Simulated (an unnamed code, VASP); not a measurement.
**Li2O in VASP and in the unnamed code**

```
CELL_PARAMETERS angstrom
1.64100 0.94743 2.66463
-1.64100 0.94743 2.66463
0.00000 -1.89486 2.66463
ATOMIC_POSITIONS crystal
Li 0.24998 0.24998 0.24998
Li 0.75002 0.75002 0.75002
O 0.50000 0.50000 0.50000
```

Alike in both runs: functional PBE; k mesh 4 × 4 × 4; occupations gaussian, width 0.15 eV; no spin polarisation.

The unnamed code relaxed the structure, and its values are those at the end. VASP's run is a single point on that final structure, the one shown.

```csv
,VASP,unnamed code
version,VASP 6.6.1,unnamed code
potentials or method,"VASP PAW PBE potentials, release 64 (Li_sv, O), cutoff 750 eV","scalar-relativistic, plane waves, PAW"
valence electrons in the cell,12,12
```

|  | VASP | unnamed code | unnamed code less VASP |
| --- | --- | --- | --- |
| gap on the k mesh at the Fermi level (eV) | 4.95 | 4.96 | +0.013 |
| least direct gap on the mesh (eV) | 5.19 | 5.19 | 0.000 |
| pressure (GPa) | -0.7 | -0.3 | +0.34 |

The k mesh is coarse, so the values compare programs but aren't converged.

How long it took:

- unnamed code: 5.4 s of wall time on 1 thread of an Arm Neoverse V2, started by `dft run input.yaml --threads 1 --pin off --max-ram 2560MiB --backend cpu --events-out ev --progress --plain --runs-dir out`.

Each run was timed once on a host shared with other jobs, which can slow it. The unnamed code's time covers its whole relaxation, of 11 steps. The unnamed code was a development build.
